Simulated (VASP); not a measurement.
Set up this calculation in VASP 6.6.1, as the native input.

* Task: single point
* Functional: PBE
* Potentials or basis: VASP PAW PBE potentials, release 64 (Rh_pv, N)
* Cutoff: 520 eV
* k mesh: 6 × 6 × 1
* Occupations: gaussian, width 0.1 eV
* Spin: no spin polarisation
* Dipole correction: yes
* Further INCAR settings: ALGO = Normal; EDIFF = 1e-07; NBANDS = 104

The structure of Rh12N lies in POSCAR:

```
Rh12N
1.0
    5.4165863246      0.0000000000      0.0000000000
   -2.7082931623      4.6909013589      0.0000000000
    0.0000000000      0.0000000000     19.7966118519
Rh N
12 1
Direct
    0.3333333333      0.1666666667      0.2020547773
    0.3333333333      0.6666666667      0.2020547773
    0.8333333333      0.1666666667      0.2020547773
    0.8333333333      0.6666666667      0.2020547773
    0.1666666667      0.3333333333      0.3106031923
    0.1666666667      0.8333333333      0.3106031923
    0.6666666667      0.3333333333      0.3106031923
    0.6666666667      0.8333333333      0.3106031923
    0.0000000000      0.0000000000      0.4190925151
    0.0000000000      0.5000000000      0.4190925151
    0.5000000000      0.0000000000      0.4190925151
    0.5000000000      0.5000000000      0.4190925151
    0.1666666667      0.3333333333      0.4744745287
```

These files were run (other wordings do the same):

INCAR

```
SYSTEM = Rh12N
PREC = Accurate ; ENCUT = 520
EDIFF = 1E-7 ; ISMEAR = 0
SIGMA = 0.1 ; LREAL = .FALSE.
LASPH = .TRUE. ; NELM = 100
ALGO = Normal ; ISIF = 2
LWAVE = .FALSE. ; LCHARG = .FALSE.
LDIPOL = .TRUE. ; IDIPOL = 3
DIPOL = 0.5 0.5 0.323 ; GGA = PE
NBANDS = 104
```

KPOINTS

```
regular mesh
0
G
  6 6 1
  0 0 0
```

Potentials or basis: VASP PAW PBE potentials, release 64 (Rh_pv, N).

Launch:

```bash
$ cat potpaw_PBE.64/Rh_pv/POTCAR potpaw_PBE.64/N/POTCAR > POTCAR
$ mpirun -np 1 vasp_std > vasp.out
```

It gave:

```json
{
  "Largest force": "1.310 eV/Å",
  "Band gap on the k mesh": "zero (an odd number of electrons rules out a gap without spin polarisation)"
}
```

It took 21 min on 1 thread of AMD EPYC 7R13, on a shared host, peak memory 0.67 GiB.
